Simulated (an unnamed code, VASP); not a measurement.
## BaO in VASP and in the unnamed code

```xyz
2
Lattice="0.0137 2.7520 2.7520 2.7520 0.0137 2.7520 2.7520 2.7520 0.0137" Properties=species:S:1:pos:R:3 pbc="T T T"
Ba    0.0000    0.0000    0.0000
O     2.7589    2.7589    2.7589
```

Change from the starting cell: equal xy, yz and zx engineering shears of +0.5 %, PAW files.

Alike in both runs: functional PBEsol; k mesh 8 × 8 × 8; no spin polarisation.

The unnamed code relaxed the structure, and its values are those at the end. VASP's run is a single point on that final structure, the one shown.

|  | VASP | unnamed code |
| --- | --- | --- |
| version | VASP 6.6.1 | unnamed code |
| potentials or method | VASP PAW PBE potentials, release 64 (Ba_sv, O) | PAW with the unnamed code's default frozen-core files, scalar-relativistic |
| plane-wave cutoff (eV) | 600 | 420 |
| occupations | gaussian, width 0.01 eV | fixed |
| valence electrons in the cell | 16 | 16 |

|  | VASP | unnamed code | unnamed code less VASP |
| --- | --- | --- | --- |
| gap on the k mesh at the Fermi level (eV) | 1.77 | 1.84 | +0.069 |
| pressure (GPa) | 1.8 | 0.0 | -1.84 |

VASP's potentials were made for PBE, not for PBEsol.

Spin-orbit coupling is off throughout.

Cost of the runs:

- unnamed code: 3.5 s of wall time on 1 thread of an Arm Neoverse V2, started by `dft run input.yaml --threads 1 --pin off --max-ram 3072MiB --backend cpu --events-out ev --progress --plain --runs-dir out`.

Each run was timed once on a host shared with other jobs, which can slow it. The unnamed code's time covers its whole relaxation. The unnamed code was a development build. These times show the scale of the cost.
